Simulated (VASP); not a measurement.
# Co: single point with PBE+D3(BJ)

Crystal: Co.

```xyz
2
Lattice="2.4719 0.0000 0.0000 -1.2360 2.1408 0.0000 0.0000 0.0000 3.9876" Properties=species:S:1:pos:R:3 pbc="T T T"
Co    1.2360    0.7136    2.9907
Co    0.0000    1.4272    0.9969
```

* Program: VASP 6.6.1
* Task: single point
* Functional: PBE
* Dispersion: D3(BJ)
* Potentials or basis: VASP PAW PBE potentials, release 64 (Co_sv)
* Cutoff: 690 eV
* k mesh: 12 × 12 × 7
* Occupations: fermi-dirac, width 0.05 eV
* Spin: collinear spin, ferromagnetic start
* Starting moments: [2.0, 2.0] μB
* Dipole correction: no
* Further INCAR settings: ALGO = Normal; EDIFF = 1e-06; NBANDS = 28

```json
{
 "Pressure": "-1.7 GPa",
 "Net moment": "3.19 μB per cell",
 "Site moments": "Co +1.66 μB",
 "Valence electrons inside the program's atomic spheres": "Co 15.08",
 "Dispersion energy per atom": "-0.429 eV"
}
```

Levels at points of the mesh, in eV from the Fermi level:
Spin up:
| k point | band 16 | band 17 | band 18 | band 19 | band 20 | band 21 | band 22 | band 23 |
| --- | --- | --- | --- | --- | --- | --- | --- | --- |
| (0.00, 0.00, 0.00) | -1.94 | -1.94 | -0.77 | -0.77 | -0.14 | 6.61 | 22.04 | 24.80 |
| (0.50, 0.00, 0.00) | -0.64 | -0.53 | -0.49 | 1.35 | 3.42 | 9.87 | 10.55 | 12.95 |
Spin down:
```
           k point  band 11  band 12  band 13  band 14  band 15  band 16  band 17  band 18  band 19  band 20
(0.00, 0.00, 0.00)    -1.01    -1.00    -1.00    -0.61    -0.61    -0.21    -0.18    -0.18     1.11     1.11
(0.50, 0.00, 0.00)    -3.40    -1.97    -1.18    -1.08    -0.63     1.24     1.39     1.42     2.63     4.42
```

Run time: 110 s on 1 thread of Intel(R) Xeon(R) Platinum 8259CL CPU @ 2.50GHz (Skylake/Cascade Lake), on a shared host, peak memory 0.23 GiB.
